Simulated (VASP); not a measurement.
Input of a VASP 6.6.1 run:

POSCAR

```
SiNi
1.0
    0.0233090000      2.4683530000      2.4608250000
    2.4837760000      0.0217240000      2.4624110000
    2.5068040000      2.4929670000     -0.0013040000
Ni Si
1 1
Direct
    0.4252590000      0.4870430000      0.5565340000
    0.0410820000      0.0344870000      0.9657040000
```

Contents of INCAR.step1:

```
PREC = Accurate
ENCUT = 660
ISMEAR = 1
SIGMA = 0.1322
LREAL = False
LASPH = True
NELM = 120
NBANDS = 14
GGA = PE
ALGO = Normal
EDIFF = 1E-5
LWAVE = True
LCHARG = False
GGA_COMPAT = False
```

File INCAR.step2:

```
PREC = Accurate
ENCUT = 660
EDIFF = 1E-6
ISMEAR = 1
SIGMA = 0.1322
LREAL = False
LASPH = True
NELM = 120
ALGO = Normal
ISIF = 2
LWAVE = False
LCHARG = False
METAGGA = R2SCAN
LMIXTAU = True
NBANDS = 14
ISTART = 1
GGA_COMPAT = False
```

File KPOINTS:

```
Automatic mesh
0
Gamma
  6 6 6
  0.5 0 0
```

Potentials or basis: VASP PAW PBE potentials, release 64 (Ni, Si).

The run is started by

```bash
$ cat potpaw_PBE.64/Ni/POTCAR potpaw_PBE.64/Si/POTCAR > POTCAR
$ cp INCAR.step1 INCAR
$ mpirun -np 1 vasp_std > vasp.out
$ cp INCAR.step2 INCAR
$ mpirun -np 1 vasp_std > vasp.out
```

Task: What does it give for the pressure?

Result: -6.8 GPa.

Task: Estimate the band gap on the k mesh.

Result: Zero (bands 7 and 8 overlap by 4.23 eV).

Task: Estimate the largest force.

Result: 1.974 eV/Å.

Stress tensor (GPa, compression positive):
```
-14.77   0.29   1.14
  0.29 -16.19  -0.93
  1.14  -0.93  10.51
```

Caveat: the k points lie up to 0.37 Å⁻¹ apart, too coarse for converged energies and pressures of a metal; the PAW data sets were made with another functional, which shifts forces and pressure a little. Spin polarisation is off, so any magnetic state and its effect on volume and gap are missing.

Run time: the r2SCAN single point behind this (2 atoms in its input) took 4.6 min of wall time on one MPI rank of Intel Xeon 8481C. The host was shared, so the time is rough.
